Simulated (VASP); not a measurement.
# Si2Sn (P-3m1) in VASP: notebook

Runs on Si2Sn. Level: PBE. Tasks: relaxation of cell and atoms, single point.

All numbers are computed with VASP 6.6.1; they aren't measurements. Logs are shortened: lines on timing, memory, paths and dates and some standing lists are left out, and cuts for length are marked.

### 1 The cell of the first run

It takes space group P-3m1 (No. 164, trigonal). The conventional cell has a = 3.850 Å, b = 3.850 Å, c = 5.100 Å, α = 90.00°, β = 90.00°, γ = 120.00°. Si (site symmetry 3m) has 3 Si at 2.37 Å and 3 Sn at 3.09 Å within 3.1 Å. Sn (site symmetry -3m) has 12 Si at 3.09 to 3.70 Å and 6 Sn at 3.85 Å within 4.1 Å.

### 2 Relaxation of cell and atoms, PBE

INCAR

```
SYSTEM = Si2Sn
PREC = Accurate ; ENCUT = 500
EDIFF = 1E-7 ; ISMEAR = 0
SIGMA = 0.2 ; LREAL = .False.
LASPH = .True. ; NELM = 120
ALGO = Normal ; ISIF = 3
LWAVE = .False. ; LCHARG = .False.
GGA = PE ; IBRION = 2
NSW = 36 ; EDIFFG = -0.08
GGA_COMPAT = .False. ; NELMIN = 4
```

KPOINTS

```
Automatic mesh
0
Gamma
  6 6 4
  0 0 0
```

POSCAR

```
Si2Sn
1.0
    3.8500000000      0.0000000000      0.0000000000
   -1.9250000000      3.3341978000      0.0000000000
    0.0000000000      0.0000000000      5.1000000000
Si Sn
2 1
Direct
    0.3333333300      0.6666666700      0.4200000000
    0.6666666700      0.3333333300      0.5800000000
    0.0000000000      0.0000000000      0.0000000000
```

Potentials or basis: VASP PAW PBE potentials, release 64 (Si, Sn_d).

Run with:

```console
cat potpaw_PBE.64/Si/POTCAR potpaw_PBE.64/Sn_d/POTCAR > POTCAR
mpirun -np 1 vasp_std > vasp.out
```

OUTCAR:

```text
SYSTEM = Si2Sn
   PREC = Accurate
   ENCUT = 500
   EDIFF = 1E-7
   ISMEAR = 0
   LREAL = .False.
   LASPH = .True.
   NELM = 120
   ISIF = 3
   GGA = PE
   IBRION = 2
   NSW = 36
   EDIFFG = -0.08
   NELMIN = 4

 ion  position               nearest neighbor table
   1  0.333  0.667  0.420-   2 2.37   2 2.37   2 2.37   3 3.09   3 3.09   3 3.09
   2  0.667  0.333  0.580-   1 2.37   1 2.37   1 2.37   3 3.09   3 3.09   3 3.09
   3  0.000  0.000  0.000-   1 3.09   2 3.09   1 3.09   2 3.09   2 3.09   1 3.09

  LATTYP: Found a hexagonal cell.
 ALAT       =     3.8500000000
 C/A-ratio  =     1.3246753247

  Lattice vectors:

 A1 = (   3.8500000000,   0.0000000000,   0.0000000000)
 A2 = (  -1.9250000000,   3.3341978000,   0.0000000000)
 A3 = (   0.0000000000,   0.0000000000,   5.1000000000)

Analysis of symmetry for initial positions (statically):
=====================================================================
 Subroutine PRICEL returns:
 Original cell was already a primitive cell.

 Routine SETGRP: Setting up the symmetry group for a
 hexagonal supercell.

 Subroutine GETGRP returns: Found 12 space group operations
 (whereof 12 operations were pure point group operations)
 out of a pool of 24 trial point group operations.

The static configuration has the point symmetry D_3d.

Analysis of symmetry for dynamics (positions and initial velocities):
=====================================================================
 Subroutine PRICEL returns:
 Original cell was already a primitive cell.

 Routine SETGRP: Setting up the symmetry group for a
 hexagonal supercell.

 Subroutine GETGRP returns: Found 12 space group operations
 (whereof 12 operations were pure point group operations)
 out of a pool of 24 trial point group operations.

The dynamic configuration has the point symmetry D_3d.

 Subroutine INISYM returns: Found 12 space group operations
 (whereof 12 operations are pure point group operations),
 and found     1 'primitive' translations

----------------------------------------------------------------------------------------

                                     Primitive cell

  volume of cell :      65.4670

  direct lattice vectors                    reciprocal lattice vectors
     3.850000000  0.000000000  0.000000000     0.259740260  0.149961109  0.000000000
    -1.925000000  3.334197800  0.000000000     0.000000000  0.299922218  0.000000000
     0.000000000  0.000000000  5.100000000     0.000000000  0.000000000  0.196078431

  length of vectors
     3.850000000  3.849999996  5.100000000     0.299922218  0.299922218  0.196078431

  position of ions in fractional coordinates (direct lattice)
     0.333333330  0.666666670  0.420000000
     0.666666670  0.333333330  0.580000000
     0.000000000  0.000000000  0.000000000

  ion indices of the primitive-cell ions
   primitive index   ion index
                 1           1
                 2           2
                 3           3

----------------------------------------------------------------------------------------

 KPOINTS: Automatic mesh

Automatic generation of k-mesh.
 Grid dimensions read from file:
 generate k-points for:    6    6    4

 Generating k-lattice:

  Cartesian coordinates                     Fractional coordinates (reciprocal lattice)
     0.043290043  0.024993518  0.000000000     0.166666667  0.000000000  0.000000000
     0.000000000  0.049987036  0.000000000     0.000000000  0.166666667  0.000000000
     0.000000000  0.000000000  0.049019608     0.000000000  0.000000000  0.250000000

  Length of vectors
     0.049987036  0.049987036  0.049019608

  Shift w.r.t. Gamma in fractional coordinates (k-lattice)
     0.000000000  0.000000000  0.000000000

 Subroutine IBZKPT returns following result:
 ===========================================

 Found     24 irreducible k-points:

 Following reciprocal coordinates:
            Coordinates               Weight
  0.000000  0.000000  0.000000      1.000000
  0.166667 -0.000000  0.000000      6.000000
  0.333333  0.000000  0.000000      6.000000
  0.500000 -0.000000  0.000000      3.000000
  0.166667  0.166667  0.000000      6.000000
  0.333333  0.166667  0.000000     12.000000
[... 16 lines left out ...]
  0.333333  0.166667  0.500000     12.000000
  0.333333  0.333333  0.500000      2.000000
   k-points           NKPTS =     24   k-points in BZ     NKDIM =     24   number of bands    NBANDS=     15
   number of dos      NEDOS =    301   number of ions     NIONS =      3
   total plane-waves  NPLWV =  31360
   dimension x,y,z NGX =    28 NGY =   28 NGZ =   40
   dimension x,y,z NGXF=    56 NGYF=   56 NGZF=   80
   ions per type =               2   1
   NGX,Y,Z   is equivalent  to a cutoff of  12.09, 12.09, 13.04 a.u.
   NGXF,Y,Z  is equivalent  to a cutoff of  24.18, 24.18, 26.08 a.u.
 SYSTEM =  Si2Sn
   PREC   = accura    normal or accurate (medium, high low for compatibility)
   ISTART =      0    job   : 0-new  1-cont  2-samecut
   ICHARG =      2    charge: 1-file 2-atom 10-const
   ISPIN  =      1    spin polarized calculation?
   LNONCOLLINEAR =      F non collinear calculations
   LSORBIT =      F    spin-orbit coupling
   LASPH  =      T    aspherical Exc in radial PAW
   ENCUT  =  500.0 eV  36.75 Ry    6.06 a.u.   7.02  7.02  9.30*2*pi/ulx,y,z
   NELM   =    120;   NELMIN=  4; NELMDL= -5     # of ELM steps
   EDIFF  = 0.1E-06   stopping-criterion for ELM
   LREAL  =      F    real-space projection
   EDIFFG = -.8E-01   stopping-criterion for IOM
   NSW    =     36    number of steps for IOM
   IBRION =      2    ionic relax: 0-MD 1-quasi-New 2-CG
   NFREE  =      1    steps in history (QN), initial steepest desc. (CG)
   ISIF   =      3    stress and relaxation
   ISYM   =      2    0-nonsym 1-usesym 2-fastsym
   POTIM  = 0.5000    time-step for ionic-motion
   TEBEG  =    0.0;   TEEND  =   0.0 temperature during run
   PSTRESS=    0.0 pullay stress
   NELECT =      22.0000    total number of electrons
   NUPDOWN=      -1.0000    fix difference up-down
   EMIN   =  10.00;   EMAX   =-10.00  energy-range for DOS
   EFERMI =   0.00;   METHOD = LEGACY
   ISMEAR =     0;   SIGMA  =   0.20  broadening in eV -4-tet -1-fermi 0-gaus
   EFERMI_NEDOS =   21; number of points for ismear=-14 and -15
   IALGO  =     38    algorithm
   IMIX   =      4    mixing-type and parameters
     AMIX     =   0.40;   BMIX     =  1.00
     AMIX_MAG =   1.60;   BMIX_MAG =  1.00
  volume/ion in A,a.u.               =      21.82       147.26
  Fermi-wavevector in a.u.,A,eV,Ry     =   1.138173  2.150835 17.625503  1.295438
  Thomas-Fermi vector in A             =   2.274878
   LORBIT       =      0    0 simple, 1 ext, 2 COOP (PROOUT), +10 PAW based schemes
   GGA     = PE    functional components
   LHFCALC =     F    Hartree Fock is set to
   AEXX    =    0.0000 exact exchange contribution
   IVDW    =     0    specifies the selected vdW correction
   LEPSILON=     F    determine dielectric tensor
   LRPA    =     F    only Hartree local field effects (RPA)
 conjugate gradient relaxation of ions
 non-spin polarized calculation
 Gauss-broadening in eV      SIGMA  =   0.20
  energy-cutoff  :      500.00
  volume of cell :       65.47
 maximum number of plane-waves:      1671
   NGX = 13   NGY = 13   NGZ = 19

--------------------------------------- Ionic step        1  -------------------------------------------

 number of electron      22.0000011 magnetization

 Free energy of the ion-electron system (eV)
  ---------------------------------------------------
  ext. energy  EPLUGINS =         0.00000000
  ---------------------------------------------------
  free energy    TOTEN  =       -13.90211598 eV

  energy without entropy =      -13.86907338  energy(sigma->0) =      -13.88559468

------------------------ aborting loop because EDIFF is reached ----------------------------------------

  FORCE on cell =-STRESS in cart. coord.  units (eV):
  Direction    XX          YY          ZZ          XY          YZ          ZX
  --------------------------------------------------------------------------------------
  -------------------------------------------------------------------------------------
  Total       -0.4157993     -0.4157993     -0.8022353      0.0000000      0.0000000      0.0000000
  in kB      -10.1758821    -10.1758821    -19.6331547      0.0000000      0.0000000      0.0000000
  external PRESSURE =     -13.3283063 kB  Pullay stress =       0.0000000 kB

 VOLUME and BASIS-vectors are now :
 -----------------------------------------------------------------------------
  energy-cutoff  :      500.00
  volume of cell :       65.47
      direct lattice vectors                 reciprocal lattice vectors
     3.850000000  0.000000000  0.000000000     0.259740260  0.149961109  0.000000000
    -1.925000000  3.334197800  0.000000000     0.000000000  0.299922218  0.000000000
     0.000000000  0.000000000  5.100000000     0.000000000  0.000000000  0.196078431
[... 149 lines left out ...]
 POSITION                                       TOTAL-FORCE (eV/Angst)
 -----------------------------------------------------------------------------------
     -0.00000      2.20277      1.93304        -0.000000      0.000000      0.091048
      1.90765      1.10138      2.93047         0.000000     -0.000000     -0.091048
     -0.00000      0.00000      0.00000         0.000000      0.000000      0.000000
 -----------------------------------------------------------------------------------
    total drift:                                0.000000      0.000000      0.000000

  FREE ENERGIE OF THE ION-ELECTRON SYSTEM (eV)
  ---------------------------------------------------
  free  energy   TOTEN  =       -13.9840355680 eV

  energy  without entropy=      -13.9616456556  energy(sigma->0) =      -13.97284061

--------------------------------------- Ionic step        6  -------------------------------------------

 number of electron      21.9999999 magnetization

 Free energy of the ion-electron system (eV)
  ---------------------------------------------------
  ext. energy  EPLUGINS =         0.00000000
  ---------------------------------------------------
  free energy    TOTEN  =       -13.98677138 eV

  energy without entropy =      -13.96536877  energy(sigma->0) =      -13.97607007

 E-fermi :   7.8594     XC(G=0): -10.3127

 val. band max:        7.8148054709   @ k =   0.1667  -0.0000   0.0000
 cond. band min:       7.8723727276   @ k =   0.3333   0.3333   0.0000
 fundamental gap:      0.0575672568
 Fermi energy:         7.8594309880

 k-point     1 :       0.0000    0.0000    0.0000
  band No.  band energies     occupation
      1     -13.7403      2.00000
      2     -13.7403      2.00000
      3     -13.7222      2.00000
      4     -13.7086      2.00000
      5     -13.7086      2.00000
      6      -4.4434      2.00000
      7       1.5077      2.00000
      8       2.2146      2.00000
      9       7.1235      2.00000
     10       7.1235      2.00000
     11       8.8712      0.00000
     12       8.8712      0.00000
     13       9.7208      0.00000
     14      11.7374      0.00000
     15      14.4415      0.00000
[... 434 lines left out ...]
 POSITION                                       TOTAL-FORCE (eV/Angst)
 -----------------------------------------------------------------------------------
     -0.00000      2.20950      1.93977        -0.000000      0.000000      0.063971
      1.91348      1.10475      2.92666         0.000000     -0.000000     -0.063971
     -1.91348      3.31425     -0.00000         0.000000     -0.000000     -0.000000
 -----------------------------------------------------------------------------------
    total drift:                               -0.000000      0.000000      0.000000

  FREE ENERGIE OF THE ION-ELECTRON SYSTEM (eV)
  ---------------------------------------------------
  free  energy   TOTEN  =       -13.9867713829 eV

  energy  without entropy=      -13.9653687661  energy(sigma->0) =      -13.97607007

 reached required accuracy - stopping structural energy minimisation
```

Run time: 98 s. Hardware: 1 thread of Intel Xeon 8481C, shared host; peak memory 0.19 GiB.

What came out:

| Item | Value |
| --- | --- |
| Free energy | -13.9868 eV |
| Relaxed volume | 20.57 Å³/atom |
| Relaxed cell | a = 3.827 Å, b = 3.827 Å, c = 4.866 Å, α = 90.00°, β = 90.00°, γ = 120.00° |
| Space group after relaxing (to 0.1 Å) | P-3m1 (No. 164) |
| Energy gained by relaxing | 28.2 meV/atom |
| Ionic steps | 6 |
| Pressure after relaxing | 0.2 GPa |
| Largest force after relaxing | 0.064 eV/Å |
| Band gap on the k mesh | zero (bands 11 and 12 overlap by 2.98 eV) |

Forces in eV/Å, atoms in the order of the input:
```
Si   0.000  0.000  0.064
Si   0.000  0.000 -0.064
Sn   0.000  0.000  0.000
```

The path:
| step | energy change (eV) | largest force (eV/Å) | pressure (GPa) | volume (Å³) |
| --- | --- | --- | --- | --- |
| 1 | 0.0000 | 0.5297 | -1.33 | 65.47 |
| 2 | -0.0359 | 0.4686 | -0.17 | 63.76 |
| 3 | -0.0585 | 0.3209 | 2.24 | 60.98 |
| 4 | -0.0763 | 0.1103 | 1.42 | 61.15 |
| 5 | -0.0819 | 0.0910 | 0.71 | 61.31 |
| 6 | -0.0847 | 0.0640 | 0.25 | 61.72 |

Final structure:
```cif
data_structure
_symmetry_space_group_name_H-M 'P 1'
_symmetry_Int_Tables_number 1
_cell_length_a 3.8270
_cell_length_b 3.8270
_cell_length_c 4.8664
_cell_angle_alpha 90.000
_cell_angle_beta 90.000
_cell_angle_gamma 120.000
_cell_volume 61.72
loop_
_atom_site_label
_atom_site_type_symbol
_atom_site_fract_x
_atom_site_fract_y
_atom_site_fract_z
_atom_site_occupancy
Si1 Si 0.33333 0.66667 0.39860 1
Si2 Si 0.66667 0.33333 0.60140 1
Sn1 Sn 0.00000 0.00000 0.00000 1
```

Caveat: spin-orbit coupling is left out, which moves the levels of the heavy elements; the relaxation stopped at a loose force limit of 0.08 eV/Å, so its end isn't a converged minimum.

### 3 Single point, PBE

INCAR

```
SYSTEM = Si2Sn
PREC = Accurate
ENCUT = 500
EDIFF = 1E-6
ISMEAR = 0
SIGMA = 0.2
LREAL = .FALSE.
LASPH = .TRUE.
NELM = 120
ALGO = Normal
ISIF = 2
LWAVE = .FALSE.
LCHARG = .FALSE.
GGA = PE
NBANDS = 31
GGA_COMPAT = .FALSE.
```

KPOINTS

```
regular mesh
0
G
  5 5 2
  0 0 0
```

POSCAR

```
Si2Sn
1.0
    4.1586295915      0.0000000000      0.0000000000
   -2.0793147957      3.6014788712      0.0000000000
    0.0000000000      0.0000000000     10.1240034379
Si Sn
4 2
Direct
    0.3333333333      0.6666666667      0.5336710420
    0.6666666667      0.3333333333      0.4663289580
    0.6666666667      0.3333333333      0.2330073843
    0.3333333333      0.6666666667      0.7669926157
    0.0000000000      0.0000000000      0.1405357339
    0.0000000000      0.0000000000      0.8594642661
```

Potentials or basis: VASP PAW PBE potentials, release 64 (Si, Sn_d).

Run with:

```console
cat potpaw_PBE.64/Si/POTCAR potpaw_PBE.64/Sn_d/POTCAR > POTCAR
mpirun -np 1 vasp_std > vasp.out
```

Wall time 77 s (1 thread of Intel Xeon 8481C, shared host); peak memory 0.25 GiB.

It converged, with:

```
Free energy            : -28.4925 eV
Pressure               : 0.0 GPa
Largest force          : 0.038 eV/Å
Band gap on the k mesh : zero (filled and empty bands touch)
```

Forces on the atoms (eV/Å):
```
Si   0.000  0.000  0.022
Si   0.000  0.000 -0.022
Si   0.000  0.000  0.038
Si   0.000  0.000 -0.038
Sn   0.000  0.000  0.028
Sn   0.000  0.000 -0.028
```

Levels at points of the mesh, in eV from the Fermi level:
```tsv
k point	band 18	band 19	band 20	band 21	band 22	band 23	band 24	band 25	band 26	band 27
(0.00, 0.00, 0.00)	-0.78	-0.78	-0.34	-0.03	0.00	0.00	1.13	1.32	2.13	2.13
(0.00, 0.00, 0.50)	-1.75	-0.48	-0.48	-0.40	-0.40	0.04	1.52	1.54	2.45	2.45
```

Caveat: semilocal functionals underestimate gaps, and a narrow one can read as zero; spin-orbit coupling is left out, which moves the levels of the heavy elements.

The gap in the log of VASP goes by the Fermi energy; the results here count the filled bands.